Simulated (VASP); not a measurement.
Set up this calculation in VASP 6.6.1, as the native input.

```
Task                   : relaxation of volume and atoms at fixed shape
Functional             : LDA
Potentials or basis    : VASP PAW LDA potentials, release 64 (Na_pv, Sc_sv, F)
Cutoff                 : 600 eV
k mesh                 : 4 × 4 × 4
Occupations            : gaussian, width 0.01 eV
Spin                   : no spin polarisation
Dipole correction      : no
Further INCAR settings : ALGO = Normal; EDIFF = 1e-07; IBRION = 2; EDIFFG = -0.02; NSW = 80; ISIF = 8
```

The structure of Na3ScF6 lies in POSCAR:

```
Na3ScF6
1.0
    0.0000000000      4.2153150000      4.2153150000
    4.2153150000      0.0000000000      4.2153150000
    4.2153150000      4.2153150000      0.0000000000
Na Sc F
3 1 6
Direct
    0.7500000000      0.7500000000      0.7500000000
    0.2500000000      0.2500000000      0.2500000000
    0.5000000000      0.5000000000      0.5000000000
    0.0000000000      0.0000000000      0.0000000000
    0.7609960000      0.2390040000      0.2390040000
    0.2390040000      0.2390040000      0.7609960000
    0.2390040000      0.7609960000      0.7609960000
    0.2390040000      0.7609960000      0.2390040000
    0.7609960000      0.2390040000      0.7609960000
    0.7609960000      0.7609960000      0.2390040000
```

These files were run (other wordings do the same):

INCAR

```
PREC = Accurate
ENCUT = 600
EDIFF = 1E-7
ISMEAR = 0
SIGMA = 0.01
LREAL = False
LASPH = True
NELM = 120
ALGO = Normal
ISIF = 8
LWAVE = False
LCHARG = False
GGA = CA
IBRION = 2
NSW = 80
EDIFFG = -0.02
GGA_COMPAT = False
NELMIN = 4
```

KPOINTS

```
Automatic mesh
0
Gamma
  4 4 4
```

Potentials or basis: VASP PAW LDA potentials, release 64 (Na_pv, Sc_sv, F).

The run is started by

```console
$ cat potpaw_LDA.64/Na_pv/POTCAR potpaw_LDA.64/Sc_sv/POTCAR potpaw_LDA.64/F/POTCAR > POTCAR
$ mpirun -np 1 vasp_std > vasp.out
```

Results of the run:

The relaxed volume is 13.41 Å³/atom, the relaxed cell is a = 5.745 Å, b = 5.745 Å, c = 5.745 Å, α = 60.00°, β = 60.00°, γ = 60.00° and the space group after relaxing (to 0.1 Å) is Fm-3m (No. 225). The energy gained by relaxing is 26.1 meV/atom and the ionic steps are 5. The pressure after relaxing is 0.2 GPa and the largest force after relaxing is 0.010 eV/Å. The band gap on the k mesh is 5.65 eV.

Wall time 6.3 min on 1 thread of Intel Xeon 8481C, with other jobs on the host, peak memory 0.3 GiB.
